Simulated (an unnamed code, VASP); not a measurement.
Two plane-wave programs on C41O

```
C O
1.0
     7.29465    0.00000    0.00000
    -3.33177    7.86203    0.00000
     0.00000    0.00000   23.58096
C O
41 1
Cartesian
  1.2689 1.3106 4.0000
  -0.3970 5.2416 4.0000
  4.9162 1.3106 4.0000
  3.2504 5.2416 4.0000
  0.7125 2.6204 4.0000
  -0.9534 6.5515 4.0000
  4.3598 2.6204 4.0000
  2.6940 6.5515 4.0000
  0.4360 3.2761 5.2325
  -1.2299 7.2071 5.2325
  4.0833 3.2761 5.2325
  2.4174 7.2071 5.2325
  1.5455 0.6549 5.2325
  -0.1204 4.5859 5.2325
  5.1928 0.6549 5.2325
  3.5269 4.5859 5.2325
  1.2651 1.3181 6.4645
  -0.4007 5.2492 6.4645
  4.9125 1.3181 6.4645
  3.2466 5.2492 6.4645
  0.7163 2.6129 6.4645
  -0.9496 6.5439 6.4645
  4.3636 2.6129 6.4645
  2.6977 6.5439 6.4645
  0.4304 3.2889 7.7020
  -1.2355 7.2199 7.7020
  4.0777 3.2889 7.7020
  2.4118 7.2199 7.7020
  1.5511 0.6421 7.7020
  -0.1148 4.5732 7.7020
  5.1984 0.6421 7.7020
  3.5325 4.5732 7.7020
  1.2324 1.3933 8.8310
  -0.4335 5.3243 8.8310
  4.8797 1.3933 8.8310
  3.2138 5.3243 8.8310
  0.7491 2.5377 8.8310
  -0.9168 6.4687 8.8310
  4.3964 2.5377 8.8310
  2.7305 6.4687 8.8310
  2.7184 4.3415 12.9810
  2.7184 4.3415 11.8310
```

Alike in both runs: task single point; functional PBE; dispersion D3(BJ); k mesh 4 × 4 × 1; occupations gaussian, width 0.05 eV; no spin polarisation.

|  | VASP | unnamed code |
| --- | --- | --- |
| version | VASP 6.6.1 | unnamed code |
| potentials or method | VASP PAW PBE potentials, release 64 (C, O) | scalar-relativistic, plane waves, PAW |
| plane-wave cutoff (eV) | 520 | 420 |
| valence electrons in the cell | 170 | 170 |

```tsv
	VASP	unnamed code	unnamed code less VASP
gap on the k mesh at the Fermi level (eV)	0.01	0.01	0.000
least direct gap on the mesh (eV)	0.03	0.03	+0.004
rms of the force components (eV/Å)	1.717	1.732	+0.0144
```

Noted on VASP's run: the standard files for N, O and F lose accuracy on very short bonds.

How long it took:

|  | VASP | unnamed code |
| --- | --- | --- |
| wall time | not given | 92 s |
| run on | 1 MPI rank | 4 threads |
| processor | AMD EPYC 7R13 (Zen 3) | Arm Neoverse N1 |
| GPUs | 1 NVIDIA H100 GPU | none |
| launch command | `mpirun -np 1 vasp_std > vasp.out` | `dft run input.yaml --threads 4 --pin off --max-ram 12288MiB --backend cpu --events-out ev --progress --plain --runs-dir out` |

Each time is that of a single run on a shared host, so it is rough. A time includes anything else that the run computed. The unnamed code was a development build.
